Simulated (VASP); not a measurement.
# TiSi (zincblende type) (F-43m) in VASP: notebook

The runs below take TiSi (zincblende type) through single point, with PBE.

All numbers are computed with VASP 6.6.1; they aren't measurements. Logs are shortened: lines on timing, memory, paths and dates and some standing lists are left out, and cuts for length are marked.

## Step 1: The cell of the first run

Symmetry: F-43m, No. 216, cubic system. Conventional cell: a = 5.742 Å, b = 5.742 Å, c = 5.742 Å, α = 90.00°, β = 90.00°, γ = 90.00°. Ti (site symmetry -43m) has 4 Si at 2.49 Å within 3.3 Å. Si (site symmetry -43m) has 4 Ti at 2.49 Å within 3.3 Å.

## Step 2: Single point, PBE (23.67 Å³/atom)

File INCAR:

```
PREC     = Accurate       # precision mode
ENCUT    = 500            # plane-wave cutoff, eV
EDIFF    = 1E-6           # SCF threshold, eV
ISMEAR   = -1             # smearing method
SIGMA    = 0.05           # smearing width, eV
LREAL    = False          # projectors in reciprocal space
LASPH    = True           # aspherical terms in the spheres
NELM     = 120            # most SCF steps
ALGO     = Normal         # electronic algorithm
ISIF     = 2              # what is computed and relaxed
LWAVE    = False          # write WAVECAR
LCHARG   = False          # write CHGCAR
GGA      = PE             # functional
NBANDS   = 15             # bands
GGA_COMPAT= False
```

File KPOINTS:

```
regular mesh
0
Gamma
  12 12 12
```

File POSCAR:

```
TiSi
1.0
    0.0000000000      2.8710830191      2.8710830191
    2.8710830191      0.0000000000      2.8710830191
    2.8710830191      2.8710830191      0.0000000000
Ti Si
1 1
Direct
    0.0000000000      0.0000000000      0.0000000000
    0.2500000000      0.2500000000      0.2500000000
```

Potentials or basis: VASP PAW PBE potentials, release 64 (Ti_sv, Si).

Launch:

```sh
> cat potpaw_PBE.64/Ti_sv/POTCAR potpaw_PBE.64/Si/POTCAR > POTCAR
> mpirun -np 1 vasp_std > vasp.out
```

OUTCAR:

```text
PREC = Accurate
   ENCUT = 500
   EDIFF = 1E-6
   ISMEAR = -1
   LREAL = False
   LASPH = True
   NELM = 120
   ISIF = 2
   GGA = PE

 ion  position               nearest neighbor table
   1  0.000  0.000  0.000-   2 2.49   2 2.49   2 2.49   2 2.49
   2  0.250  0.250  0.250-   1 2.49   1 2.49   1 2.49   1 2.49

  LATTYP: Found a face centered cubic cell.
 ALAT       =     5.7421660382

  Lattice vectors:

 A1 = (   0.0000000000,   2.8710830191,   2.8710830191)
 A2 = (   2.8710830191,   0.0000000000,   2.8710830191)
 A3 = (   2.8710830191,   2.8710830191,   0.0000000000)

Analysis of symmetry for initial positions (statically):
=====================================================================
 Subroutine PRICEL returns:
 Original cell was already a primitive cell.

 Routine SETGRP: Setting up the symmetry group for a
 face centered cubic supercell.

 Subroutine GETGRP returns: Found 24 space group operations
 (whereof 24 operations were pure point group operations)
 out of a pool of 48 trial point group operations.

The static configuration has the point symmetry T_d .

Analysis of symmetry for dynamics (positions and initial velocities):
=====================================================================
 Subroutine PRICEL returns:
 Original cell was already a primitive cell.

 Routine SETGRP: Setting up the symmetry group for a
 face centered cubic supercell.

 Subroutine GETGRP returns: Found 24 space group operations
 (whereof 24 operations were pure point group operations)
 out of a pool of 48 trial point group operations.

The dynamic configuration has the point symmetry T_d .

 Subroutine INISYM returns: Found 24 space group operations
 (whereof 24 operations are pure point group operations),
 and found     1 'primitive' translations

----------------------------------------------------------------------------------------

                                     Primitive cell

  volume of cell :      47.3334

  direct lattice vectors                    reciprocal lattice vectors
     0.000000000  2.871083019  2.871083019    -0.174150311  0.174150311  0.174150311
     2.871083019  0.000000000  2.871083019     0.174150311 -0.174150311  0.174150311
     2.871083019  2.871083019  0.000000000     0.174150311  0.174150311 -0.174150311

  length of vectors
     4.060324544  4.060324544  4.060324544     0.301637186  0.301637186  0.301637186

  position of ions in fractional coordinates (direct lattice)
     0.000000000  0.000000000  0.000000000
     0.250000000  0.250000000  0.250000000

  ion indices of the primitive-cell ions
   primitive index   ion index
                 1           1
                 2           2

----------------------------------------------------------------------------------------

 KPOINTS: regular mesh

Automatic generation of k-mesh.
 Grid dimensions read from file:
 generate k-points for:   12   12   12

 Generating k-lattice:

  Cartesian coordinates                     Fractional coordinates (reciprocal lattice)
    -0.014512526  0.014512526  0.014512526     0.083333333  0.000000000  0.000000000
     0.014512526 -0.014512526  0.014512526     0.000000000  0.083333333  0.000000000
     0.014512526  0.014512526 -0.014512526     0.000000000  0.000000000  0.083333333

  Length of vectors
     0.025136432  0.025136432  0.025136432

  Shift w.r.t. Gamma in fractional coordinates (k-lattice)
     0.000000000  0.000000000  0.000000000

 Subroutine IBZKPT returns following result:
 ===========================================

 Found     72 irreducible k-points:

 Following reciprocal coordinates:
            Coordinates               Weight
  0.000000  0.000000  0.000000      1.000000
  0.083333  0.000000  0.000000      8.000000
  0.166667  0.000000  0.000000      8.000000
  0.250000  0.000000  0.000000      8.000000
  0.333333  0.000000  0.000000      8.000000
  0.416667  0.000000  0.000000      8.000000
[... 16 lines left out ...]
  0.500000  0.166667  0.000000     24.000000
 -0.416667  0.166667  0.000000     24.000000
 [... further k-points ...]
   k-points           NKPTS =     72   k-points in BZ     NKDIM =     72   number of bands    NBANDS=     15
   number of dos      NEDOS =    301   number of ions     NIONS =      2
   total plane-waves  NPLWV =  27000
   dimension x,y,z NGX =    30 NGY =   30 NGZ =   30
   dimension x,y,z NGXF=    60 NGYF=   60 NGZF=   60
   ions per type =               1   1
   NGX,Y,Z   is equivalent  to a cutoff of  12.28, 12.28, 12.28 a.u.
   NGXF,Y,Z  is equivalent  to a cutoff of  24.57, 24.57, 24.57 a.u.
 SYSTEM =  unknown system
   PREC   = accura    normal or accurate (medium, high low for compatibility)
   ISTART =      0    job   : 0-new  1-cont  2-samecut
   ICHARG =      2    charge: 1-file 2-atom 10-const
   ISPIN  =      1    spin polarized calculation?
   LNONCOLLINEAR =      F non collinear calculations
   LSORBIT =      F    spin-orbit coupling
   LASPH  =      T    aspherical Exc in radial PAW
   ENCUT  =  500.0 eV  36.75 Ry    6.06 a.u.   7.40  7.40  7.40*2*pi/ulx,y,z
   NELM   =    120;   NELMIN=  2; NELMDL= -5     # of ELM steps
   EDIFF  = 0.1E-05   stopping-criterion for ELM
   LREAL  =      F    real-space projection
   EDIFFG = 0.1E-04   stopping-criterion for IOM
   NSW    =      0    number of steps for IOM
   IBRION =     -1    ionic relax: 0-MD 1-quasi-New 2-CG
   NFREE  =      0    steps in history (QN), initial steepest desc. (CG)
   ISIF   =      2    stress and relaxation
   ISYM   =      2    0-nonsym 1-usesym 2-fastsym
   POTIM  = 0.5000    time-step for ionic-motion
   TEBEG  =    0.0;   TEEND  =   0.0 temperature during run
   PSTRESS=    0.0 pullay stress
   NELECT =      16.0000    total number of electrons
   NUPDOWN=      -1.0000    fix difference up-down
   EMIN   =  10.00;   EMAX   =-10.00  energy-range for DOS
   EFERMI =   0.00;   METHOD = LEGACY
   ISMEAR =    -1;   SIGMA  =   0.05  broadening in eV -4-tet -1-fermi 0-gaus
   EFERMI_NEDOS =   21; number of points for ismear=-14 and -15
   IALGO  =     38    algorithm
   IMIX   =      4    mixing-type and parameters
     AMIX     =   0.40;   BMIX     =  1.00
     AMIX_MAG =   1.60;   BMIX_MAG =  1.00
  volume/ion in A,a.u.               =      23.67       159.71
  Fermi-wavevector in a.u.,A,eV,Ry     =   1.140405  2.155053 17.694694  1.300523
  Thomas-Fermi vector in A             =   2.277107
   LORBIT       =      0    0 simple, 1 ext, 2 COOP (PROOUT), +10 PAW based schemes
   GGA     = PE    functional components
   LHFCALC =     F    Hartree Fock is set to
   AEXX    =    0.0000 exact exchange contribution
   IVDW    =     0    specifies the selected vdW correction
   LEPSILON=     F    determine dielectric tensor
   LRPA    =     F    only Hartree local field effects (RPA)
 non-spin polarized calculation
  energy-cutoff  :      500.00
  volume of cell :       47.33
 maximum number of plane-waves:      1243
 NGX is ok and might be reduce to    30
   NGX = 15   NGY = 15   NGZ = 15

 number of electron      15.9999993 magnetization

 Free energy of the ion-electron system (eV)
  ---------------------------------------------------
  ext. energy  EPLUGINS =         0.00000000
  ---------------------------------------------------
  free energy    TOTEN  =       -12.05062056 eV

  energy without entropy =      -12.04627942  energy(sigma->0) =      -12.04844999

 E-fermi :   4.1636     XC(G=0):  -9.3063

 val. band max:        4.1141342215   @ k =   0.5000   0.5000   0.0000
 cond. band min:       4.2298748530   @ k =   0.5000   0.5000   0.0000
 fundamental gap:      0.1157406315
 Fermi energy:         4.1636478548

 k-point     1 :       0.0000    0.0000    0.0000
  band No.  band energies     occupation
      1     -52.7476      2.00000
      2     -28.9974      2.00000
      3     -28.9974      2.00000
      4     -28.9974      2.00000
      5      -3.8442      2.00000
      6       3.1423      2.00000
      7       3.1423      2.00000
      8       3.1423      2.00000
      9       5.2094      0.00000
     10       5.2094      0.00000
     11       9.9170      0.00000
     12      10.3989      0.00000
     13      10.3989      0.00000
     14      10.3989      0.00000
     15      11.8140      0.00000

 k-point     2 :       0.0833    0.0000    0.0000
  band No.  band energies     occupation
      1     -52.7475      2.00000
      2     -28.9990      2.00000
      3     -28.9977      2.00000
      4     -28.9977      2.00000
      5      -3.7678      2.00000
      6       3.0424      2.00000
      7       3.1700      2.00000
      8       3.1701      2.00000
      9       5.1915      0.00000
     10       5.1915      0.00000
     11       9.4602      0.00000
     12      10.2225      0.00000
     13      10.2225      0.00000
     14      10.4017      0.00000
     15      12.0139      0.00000

 k-point     3 :       0.1667    0.0000    0.0000
  band No.  band energies     occupation
      1     -52.7472      2.00000
      2     -29.0032      2.00000
      3     -28.9983      2.00000
      4     -28.9983      2.00000
      5      -3.5472      2.00000
      6       2.7749      2.00000
      7       3.2414      2.00000
      8       3.2414      2.00000
      9       5.1605      0.00000
     10       5.1605      0.00000
     11       8.4049      0.00000
     12       9.8331      0.00000
     13       9.8331      0.00000
     14      10.6432      0.00000
     15      12.4206      0.00000

 k-point     4 :       0.2500    0.0000    0.0000
  band No.  band energies     occupation
      1     -52.7469      2.00000
      2     -29.0089      2.00000
      3     -28.9992      2.00000
      4     -28.9992      2.00000
      5      -3.2106      2.00000
      6       2.4075      2.00000
      7       3.3237      2.00000
      8       3.3237      2.00000
      9       5.1689      0.00000
     10       5.1689      0.00000
     11       7.3175      0.00000
     12       9.3613      0.00000
     13       9.3613      0.00000
     14      10.7746      0.00000
     15      12.6737      0.00000
[... 307 lines left out ...]
 k-point    22 :       0.4167    0.1667    0.0000
  band No.  band energies     occupation
      1     -52.7463      2.00000
      2     -29.0157      2.00000
      3     -29.0030      2.00000
      4     -29.0021      2.00000
      5      -2.4884      2.00000
      6       1.9506      2.00000
      7       3.2829      2.00000
      8       3.5200      1.99999
      9       4.9756      0.00000
     10       5.5075      0.00000
     11       6.0380      0.00000
     12       7.8408      0.00000
     13       8.1905      0.00000
     14      10.9510      0.00000
     15      12.6311      0.00000

 k-point    23 :       0.5000    0.1667    0.0000
  band No.  band energies     occupation
      1     -52.7461      2.00000
      2     -29.0182      2.00000
      3     -29.0043      2.00000
      4     -29.0022      2.00000
      5      -2.2234      2.00000
      6       1.7905      2.00000
      7       3.1779      2.00000
      8       3.5517      1.99999
      9       5.1361      0.00000
     10       5.4728      0.00000
     11       5.6338      0.00000
     12       7.7570      0.00000
     13       7.8361      0.00000
     14      10.8725      0.00000
     15      12.7948      0.00000

 k-point    24 :      -0.4167    0.1667    0.0000
  band No.  band energies     occupation
      1     -52.7461      2.00000
      2     -29.0184      2.00000
      3     -29.0050      2.00000
      4     -29.0018      2.00000
      5      -2.1842      2.00000
      6       1.7944      2.00000
      7       3.0969      2.00000
      8       3.5628      1.99999
      9       5.2026      0.00000
     10       5.3117      0.00000
     11       5.7310      0.00000
     12       7.4466      0.00000
     13       8.1222      0.00000
     14      10.8945      0.00000
     15      12.8435      0.00000

 [... further k-points ...]

------------------------ aborting loop because EDIFF is reached ----------------------------------------

  FORCE on cell =-STRESS in cart. coord.  units (eV):
  Direction    XX          YY          ZZ          XY          YZ          ZX
  --------------------------------------------------------------------------------------
  -------------------------------------------------------------------------------------
  Total        0.4906658      0.4906658      0.4906658     -0.0000000      0.0000000      0.0000000
  in kB       16.6084505     16.6084505     16.6084505     -0.0000000      0.0000000      0.0000000
  external PRESSURE =      16.6084505 kB  Pullay stress =       0.0000000 kB

 VOLUME and BASIS-vectors are now :
 -----------------------------------------------------------------------------
  energy-cutoff  :      500.00
  volume of cell :       47.33
      direct lattice vectors                 reciprocal lattice vectors
     0.000000000  2.871083019  2.871083019    -0.174150311  0.174150311  0.174150311
     2.871083019  0.000000000  2.871083019     0.174150311 -0.174150311  0.174150311
     2.871083019  2.871083019  0.000000000     0.174150311  0.174150311 -0.174150311

 POSITION                                       TOTAL-FORCE (eV/Angst)
 -----------------------------------------------------------------------------------
      0.00000      0.00000      0.00000         0.000000      0.000000      0.000000
      1.43554      1.43554      1.43554        -0.000000     -0.000000     -0.000000
 -----------------------------------------------------------------------------------
    total drift:                                0.000000      0.000000      0.000000

  FREE ENERGIE OF THE ION-ELECTRON SYSTEM (eV)
  ---------------------------------------------------
  free  energy   TOTEN  =       -12.0506205621 eV

  energy  without entropy=      -12.0462794182  energy(sigma->0) =      -12.04844999
```

Wall time 53 s (1 thread of Intel Xeon 8481C, shared host); peak memory 0.2 GiB.

Results:

| Quantity | Value |
| --- | --- |
| Free energy | -12.0506 eV |
| Pressure | 1.7 GPa |
| Band gap on the k mesh | 0.12 eV |

A k mesh can miss the band edges.

## Step 3: Single point, PBE (23.06 Å³/atom)

This run uses another cell than the first one, of 23.06 Å³/atom.

File INCAR:

```
ALGO     = Normal         # electronic algorithm
EDIFF    = 1E-6           # SCF threshold, eV
ENCUT    = 500            # plane-wave cutoff, eV
GGA      = PE             # functional
GGA_COMPAT= False        
ISIF     = 2              # what is computed and relaxed
ISMEAR   = -1             # smearing method
LASPH    = True           # aspherical terms in the spheres
LCHARG   = True           # write CHGCAR
LELF     = True           # ELF
LREAL    = False          # projectors in reciprocal space
LVHAR    = True         
LWAVE    = False          # write WAVECAR
NBANDS   = 15             # bands
NELM     = 120            # most SCF steps
PREC     = Accurate       # precision mode
SIGMA    = 0.05           # smearing width, eV
```

File KPOINTS:

```
k-points
0
Gamma
  12 12 12
```

File POSCAR:

```
TiSi
1.0
    0.0000000000      2.8463310718      2.8463310718
    2.8463310718      0.0000000000      2.8463310718
    2.8463310718      2.8463310718      0.0000000000
Ti Si
1 1
Direct
    0.0000000000      0.0000000000      0.0000000000
    0.2500000000      0.2500000000      0.2500000000
```

Potentials or basis: VASP PAW PBE potentials, release 64 (Ti_sv, Si).

Launch:

```sh
> cat potpaw_PBE.64/Ti_sv/POTCAR potpaw_PBE.64/Si/POTCAR > POTCAR
> mpirun -np 1 vasp_std > vasp.out
```

It took 48 s on 1 thread of Intel Xeon 8481C, shared host; peak memory 0.2 GiB.

Results (log left out):

- Free energy: -12.0310 eV
- Pressure: 3.5 GPa
- Band gap on the k mesh: 0.07 eV

Levels at points of the mesh, in eV from the valence-band top:
```
           k point  band 6  band 7  band 8  band 9  band 10  band 11
(0.00, 0.00, 0.00)   -1.01   -1.01   -1.01    1.10     1.10     5.95
(0.50, 0.00, 0.00)   -2.65   -0.74   -0.74    1.35     1.35     1.55
(0.50, 0.50, 0.00)   -2.73    0.00    0.00    0.07     1.68     1.75
```

Caveat: the cell stands under pressure. A k mesh can miss the band edges.
